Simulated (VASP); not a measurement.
# Zn in VASP: further runs, part 2 of 2

VASP 6.6.1.

### Step 4. Single point, PBE (plane stretched by 1.03)

File INCAR:

```
SYSTEM = Zn
ALGO     = Normal         ! electronic algorithm
DIPOL    = 0.5 0.5 0.500
EDIFF    = 1E-6           ! SCF threshold, eV
ENCUT    = 400            ! plane-wave cutoff, eV
GGA      = PE             ! functional
GGA_COMPAT= .False.      
IDIPOL   = 3            
ISIF     = 2              ! what is computed and relaxed
ISMEAR   = -1             ! smearing method
LASPH    = .True.         ! aspherical terms in the spheres
LCHARG   = .True.         ! write CHGCAR
LDIPOL   = .True.       
LELF     = .True.         ! ELF
LREAL    = .False.        ! projectors in reciprocal space
LVACPOTAV= .True.       
LVHAR    = .True.       
LWAVE    = .False.        ! write WAVECAR
NBANDS   = 12             ! bands
NELM     = 120            ! most SCF steps
NELMDL   = -8           
PREC     = Accurate       ! precision mode
SIGMA    = 0.03           ! smearing width, eV
```

File KPOINTS:

```
k-points
0
Gamma
  15 15 1
  0 0 0
```

File POSCAR:

```
Zn
1.0
    2.6314776513      0.0000000000      0.0000000000
   -1.3157388257      2.2789264955      0.0000000000
    0.0000000000      0.0000000000     16.0000000000
Zn
1
Direct
    0.0000000000      0.0000000000      0.5000000000
```

Potentials or basis: VASP PAW PBE potentials, release 64 (Zn).

Launch:

```bash
$ cat potpaw_PBE.64/Zn/POTCAR > POTCAR
$ mpirun -np 1 vasp_std > vasp.out
```

OUTCAR:

```text
SYSTEM = Zn
   EDIFF = 1E-6
   ENCUT = 400
   GGA = PE
   ISIF = 2
   ISMEAR = -1
   LASPH = .True.
   LREAL = .False.
   NELM = 120
   NELMDL = -8
   PREC = Accurate

 ion  position               nearest neighbor table
   1  0.000  0.000  0.500-

  LATTYP: Found a hexagonal cell.
 ALAT       =     2.6314776513
 C/A-ratio  =     6.0802340434

  Lattice vectors:

 A1 = (   2.6314776513,   0.0000000000,   0.0000000000)
 A2 = (  -1.3157388257,   2.2789264955,   0.0000000000)
 A3 = (   0.0000000000,   0.0000000000,  16.0000000000)

Analysis of symmetry for initial positions (statically):
=====================================================================
 Subroutine PRICEL returns:
 Original cell was already a primitive cell.

 Routine SETGRP: Setting up the symmetry group for a
 hexagonal supercell.

 Subroutine GETGRP returns: Found 24 space group operations
 (whereof 24 operations were pure point group operations)
 out of a pool of 24 trial point group operations.

The static configuration has the point symmetry D_6h.

Analysis of symmetry for dynamics (positions and initial velocities):
=====================================================================
 Subroutine PRICEL returns:
 Original cell was already a primitive cell.

 Routine SETGRP: Setting up the symmetry group for a
 hexagonal supercell.

 Subroutine GETGRP returns: Found 24 space group operations
 (whereof 24 operations were pure point group operations)
 out of a pool of 24 trial point group operations.

The dynamic configuration has the point symmetry D_6h.

 Subroutine INISYM returns: Found 24 space group operations
 (whereof 24 operations are pure point group operations),
 and found     1 'primitive' translations

----------------------------------------------------------------------------------------

                                     Primitive cell

  volume of cell :      95.9511

  direct lattice vectors                    reciprocal lattice vectors
     2.631477651  0.000000000  0.000000000     0.380014628  0.219401548  0.000000000
    -1.315738826  2.278926495  0.000000000     0.000000000  0.438803095  0.000000000
     0.000000000  0.000000000 16.000000000     0.000000000  0.000000000  0.062500000

  length of vectors
     2.631477651  2.631477651 16.000000000     0.438803095  0.438803095  0.062500000

  position of ions in fractional coordinates (direct lattice)
     0.000000000  0.000000000  0.500000000

  ion indices of the primitive-cell ions
   primitive index   ion index
                 1           1

----------------------------------------------------------------------------------------

 KPOINTS: k-points

Automatic generation of k-mesh.
 Grid dimensions read from file:
 generate k-points for:   15   15    1

 Generating k-lattice:

  Cartesian coordinates                     Fractional coordinates (reciprocal lattice)
     0.025334309  0.014626770  0.000000000     0.066666667  0.000000000  0.000000000
     0.000000000  0.029253540  0.000000000     0.000000000  0.066666667  0.000000000
     0.000000000  0.000000000  0.062500000     0.000000000  0.000000000  1.000000000

  Length of vectors
     0.029253540  0.029253540  0.062500000

  Shift w.r.t. Gamma in fractional coordinates (k-lattice)
     0.000000000  0.000000000  0.000000000

 Subroutine IBZKPT returns following result:
 ===========================================

 Found     27 irreducible k-points:

 Following reciprocal coordinates:
            Coordinates               Weight
  0.000000  0.000000  0.000000      1.000000
  0.066667  0.000000  0.000000      6.000000
  0.133333  0.000000  0.000000      6.000000
  0.200000  0.000000  0.000000      6.000000
  0.266667  0.000000  0.000000      6.000000
  0.333333 -0.000000  0.000000      6.000000
[... 16 lines left out ...]
  0.333333  0.200000  0.000000     12.000000
  0.400000  0.200000  0.000000      6.000000
 [... further k-points ...]
   k-points           NKPTS =     27   k-points in BZ     NKDIM =     27   number of bands    NBANDS=     12
   number of dos      NEDOS =    301   number of ions     NIONS =      1
   total plane-waves  NPLWV =  34992
   dimension x,y,z NGX =    18 NGY =   18 NGZ =  108
   dimension x,y,z NGXF=    36 NGYF=   36 NGZF=  216
   ions per type =               1
   NGX,Y,Z   is equivalent  to a cutoff of  11.37, 11.37, 11.22 a.u.
   NGXF,Y,Z  is equivalent  to a cutoff of  22.74, 22.74, 22.44 a.u.
 SYSTEM =  Zn
   PREC   = accura    normal or accurate (medium, high low for compatibility)
   ISTART =      0    job   : 0-new  1-cont  2-samecut
   ICHARG =      2    charge: 1-file 2-atom 10-const
   ISPIN  =      1    spin polarized calculation?
   LNONCOLLINEAR =      F non collinear calculations
   LSORBIT =      F    spin-orbit coupling
   LASPH  =      T    aspherical Exc in radial PAW
   ENCUT  =  400.0 eV  29.40 Ry    5.42 a.u.   4.29  4.29 26.09*2*pi/ulx,y,z
   NELM   =    120;   NELMIN=  2; NELMDL= -8     # of ELM steps
   EDIFF  = 0.1E-05   stopping-criterion for ELM
   LREAL  =      F    real-space projection
   EDIFFG = 0.1E-04   stopping-criterion for IOM
   NSW    =      0    number of steps for IOM
   IBRION =     -1    ionic relax: 0-MD 1-quasi-New 2-CG
   NFREE  =      0    steps in history (QN), initial steepest desc. (CG)
   ISIF   =      2    stress and relaxation
   ISYM   =      2    0-nonsym 1-usesym 2-fastsym
   POTIM  = 0.5000    time-step for ionic-motion
   TEBEG  =    0.0;   TEEND  =   0.0 temperature during run
   PSTRESS=    0.0 pullay stress
   NELECT =      12.0000    total number of electrons
   NUPDOWN=      -1.0000    fix difference up-down
   EMIN   =  10.00;   EMAX   =-10.00  energy-range for DOS
   EFERMI =   0.00;   METHOD = LEGACY
   ISMEAR =    -1;   SIGMA  =   0.03  broadening in eV -4-tet -1-fermi 0-gaus
   EFERMI_NEDOS =   21; number of points for ismear=-14 and -15
   IALGO  =     38    algorithm
   IMIX   =      4    mixing-type and parameters
     AMIX     =   0.40;   BMIX     =  1.00
     AMIX_MAG =   1.60;   BMIX_MAG =  1.00
  volume/ion in A,a.u.               =      95.95       647.51
  Fermi-wavevector in a.u.,A,eV,Ry     =   0.818688  1.547097  9.119312  0.670251
  Thomas-Fermi vector in A             =   1.929360
   LORBIT       =      0    0 simple, 1 ext, 2 COOP (PROOUT), +10 PAW based schemes
   GGA     = PE    functional components
   LHFCALC =     F    Hartree Fock is set to
   AEXX    =    0.0000 exact exchange contribution
   IVDW    =     0    specifies the selected vdW correction
   LEPSILON=     F    determine dielectric tensor
   LRPA    =     F    only Hartree local field effects (RPA)
 non-spin polarized calculation
  energy-cutoff  :      400.00
  volume of cell :       95.95
 maximum number of plane-waves:      1799
 NGX is ok and might be reduce to    18
   NGX =  9   NGY =  9   NGZ = 53

 dipolmoment           0.000000      0.000000     -0.000000 electrons x Angstroem

 number of electron      11.9999976 magnetization

 dipolmoment           0.000000      0.000000      0.000000 electrons x Angstroem

 Free energy of the ion-electron system (eV)
  ---------------------------------------------------
  ext. energy  EPLUGINS =         0.00000000
  ---------------------------------------------------
  free energy    TOTEN  =        -0.79966243 eV

  energy without entropy =       -0.79874436  energy(sigma->0) =       -0.79920340

 E-fermi :  -2.7498     XC(G=0):  -2.8834

 val. band max:       -3.1233961009   @ k =   0.1333   0.0000   0.0000
 cond. band min:      -2.6778699354   @ k =   0.1333   0.0667   0.0000
 fundamental gap:      0.4455261655
 Fermi energy:        -2.7498071433

 k-point     1 :       0.0000    0.0000    0.0000
  band No.  band energies     occupation
      1     -11.3617      2.00000
      2     -10.1460      2.00000
      3     -10.1460      2.00000
      4      -9.6944      2.00000
      5      -9.6944      2.00000
      6      -9.4846      2.00000
      7      -3.7395      2.00000
      8       0.3365      0.00000
      9       1.2123      0.00000
     10       1.5857      0.00000
     11       3.7323      0.00000
     12       4.0817      0.00000
[... 331 lines left out ...]
 k-point    24 :       0.4000    0.2000    0.0000
  band No.  band energies     occupation
      1     -10.5023      2.00000
      2     -10.2910      2.00000
      3      -9.9753      2.00000
      4      -9.8094      2.00000
      5      -9.7371      2.00000
      6      -2.1810      0.00000
      7      -1.0752      0.00000
      8       3.8768      0.00000
      9       4.3333      0.00000
     10       5.9049      0.00000
     11       8.2724      0.00000
     12       8.4749      0.00000

 [... further k-points ...]
[... 5 lines left out ...]
  --------------------------------------------------------------------------------------
  -------------------------------------------------------------------------------------
  Total       -0.7627611     -0.7627611     -0.0583584      0.0000000      0.0000000      0.0000000
  in kB      -12.7364724    -12.7364724     -0.9744593      0.0000000      0.0000000      0.0000000
  external PRESSURE =      -8.8158014 kB  Pullay stress =       0.0000000 kB

 VOLUME and BASIS-vectors are now :
 -----------------------------------------------------------------------------
  energy-cutoff  :      400.00
  volume of cell :       95.95
      direct lattice vectors                 reciprocal lattice vectors
     2.631477651  0.000000000  0.000000000     0.380014628  0.219401548  0.000000000
    -1.315738826  2.278926495  0.000000000     0.000000000  0.438803095  0.000000000
     0.000000000  0.000000000 16.000000000     0.000000000  0.000000000  0.062500000

 POSITION                                       TOTAL-FORCE (eV/Angst)
 -----------------------------------------------------------------------------------
      0.00000      0.00000      8.00000         0.000000      0.000000      0.000000
 -----------------------------------------------------------------------------------
    total drift:                                0.000000      0.000000      0.000000

  FREE ENERGIE OF THE ION-ELECTRON SYSTEM (eV)
  ---------------------------------------------------
  free  energy   TOTEN  =        -0.7996624333 eV

  energy  without entropy=       -0.7987443602  energy(sigma->0) =       -0.79920340

 vacuum level on the upper side and lower side of the slab         1.142         1.142
```

Wall time 17 s (1 thread of Intel Xeon 6975P-C (Granite Rapids), shared host); peak memory 0.18 GiB.

What came out:

```
Free energy            : -0.7997 eV
Band gap on the k mesh : zero (band 6 reaches -0.20 eV, above the bottom of band 7 at -3.74 eV)
```

Caveat: the cell differs from its parent crystal (plane stretched by 1.03).
